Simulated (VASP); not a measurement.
A run of VASP 6.6.1 is set up as follows.

The input INCAR:

```
SYSTEM = Ag
PREC = Accurate
ENCUT = 520
EDIFF = 1E-6
ISMEAR = 0
SIGMA = 0.15
LREAL = .False.
LASPH = .True.
NELM = 100
ALGO = Fast
ISIF = 2
LWAVE = .False.
LCHARG = .False.
GGA = PE
NBANDS = 18
```

KPOINTS

```
Automatic mesh
0
Gamma
  24 24 12
  0 0 0
```

The input POSCAR:

```
Ag
1.0
    2.9299980804      0.0000000000      0.0000000000
   -1.4649990402      2.5374527707      0.0000000000
    0.0000000000      0.0000000000      4.7900000000
Ag
2
Direct
    0.3333333333      0.6666666667      0.2500000000
    0.6666666667      0.3333333333      0.7500000000
```

Potentials or basis: VASP PAW PBE potentials, release 64 (Ag).

Launch:

```sh
$ cat potpaw_PBE.64/Ag/POTCAR > POTCAR
$ mpirun -np 1 vasp_std > vasp.out
```

Problem. What does it give for the band gap on the k mesh?

Solution. Zero (bands 11 and 12 overlap by 7.36 eV).

Problem. Predict the pressure.

Solution. 0.3 GPa.

Stress tensor (GPa, compression positive):
```
0.16 0.00 0.00
0.00 0.16 0.00
0.00 0.00 0.61
```

The PBE single point behind this (2 atoms in its input) took 2.9 min of wall time on one MPI rank of Intel Xeon Platinum 8259CL (Skylake/Cascade Lake). The host was shared, so the time is rough.
